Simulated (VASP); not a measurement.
Crystal: Sb.

```
Sb
1.0
     3.16000    0.00000    0.00000
     0.00000    3.16000    0.00000
     0.00000    0.00000    3.16000
Sb
1
Direct
  0.00000 0.00000 0.00000
```

This isn't the form of Sb at room conditions, which is rhombohedral.

* Program: VASP 6.6.1
* Task: relaxation of cell and atoms
* Functional: PBEsol
* Potentials or basis: VASP PAW PBE potentials, release 64 (Sb)
* Cutoff: 500 eV
* k mesh: 8 × 8 × 8
* Occupations: gaussian, width 0.05 eV
* Spin: no spin polarisation

At the start: pressure -4.6 GPa; volume 31.55 Å³/atom.

Problem. How do energy, volume and symmetry change on relaxing?

Solution. Over 3 steps the energy falls by 41.0 meV/atom and the volume is 28.95 Å³/atom (-8.2 %); space group Pm-3m (No. 221, to 0.1 Å) before and after.

Step by step:
```csv
step,energy change (eV),largest force (eV/Å),pressure (GPa),volume (Å³)
1,0.0000,0.0000,-4.63,31.55
2,-0.0262,0.0000,3.57,27.57
3,-0.0410,0.0000,-0.01,28.95
```

Final structure:
```
Sb
1.0
     3.07063    0.00000    0.00000
     0.00000    3.07063    0.00000
     0.00000    0.00000    3.07063
Sb
1
Direct
  0.00000 0.00000 0.00000
```

Caveat: the PAW data sets were made with another functional, which shifts forces and pressure a little; an odd number of electrons without spin polarisation forces a metal; a magnetic or distorted state may lie lower.

The PBEsol cell relaxation behind this took 16 s on one MPI rank of Intel Xeon (Emerald Rapids). The command was `mpirun -np 1 vasp_std > vasp.out`. The host was shared with other jobs.
